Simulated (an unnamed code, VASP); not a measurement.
## One calculation of ZnCl3, two programs

```
Zn Cl
1.0
     4.78418    0.00000    0.00000
    -2.39209    4.14322    0.00000
     0.00000    0.00000    8.48189
Zn Cl
2 6
Direct
  0.33333 0.66667 0.25000
  0.66667 0.33333 0.75000
  0.00000 0.00000 0.25000
  0.00000 0.00000 0.75000
  0.33333 0.66667 0.57000
  0.66667 0.33333 0.07000
  0.33333 0.66667 0.93000
  0.66667 0.33333 0.43000
```

Change from the starting cell: species swapped into the LaF3 type (P6_3/mmc, No. 194).

Alike in both runs: task single point; functional PBE; k mesh 6 × 6 × 2; occupations gaussian, width 0.1 eV; no spin polarisation.

|  | VASP | unnamed code |
| --- | --- | --- |
| version | VASP 6.6.1 | unnamed code |
| potentials or method | VASP PAW PBE potentials, release 64 (Zn, Cl) | scalar-relativistic, plane waves, PAW |
| plane-wave cutoff (eV) | 520 | 420 |
| valence electrons in the cell | 66 | 66 |

```tsv
	VASP	unnamed code	unnamed code less VASP
gap on the k mesh at the Fermi level (eV)	none	none	-
pressure (GPa)	-1.6	-1.5	+0.04
traceless stress, the component that is largest in VASP (GPa)	-2.98	-2.97	+0.008
rms of the force components (eV/Å)	0.402	0.402	-0.0001
```

Atom by atom the forces differ by 0.000 eV/Å (rms over components). A gap of «none» marks a metal or a gap that the smearing closes. With one functional, cell and mesh, what is left measures potentials, basis and numerics.

The k mesh is coarse, so the values compare programs but aren't converged.

Time and hardware:

|  | VASP | unnamed code |
| --- | --- | --- |
| wall time | not given | 4.7 s |
| run on | 1 core | 1 thread |
| processor | Intel Xeon 8259CL | Arm Neoverse V2 |
| launch command | `mpirun -np 1 vasp_std > vasp.out` | `dft run input.yaml --threads 1 --pin off --max-ram 2560MiB --backend cpu --events-out ev --progress --plain --runs-dir out` |

Each run was timed once on a shared host, so it is rough. A time includes anything else that the run computed. The unnamed code was a development build.
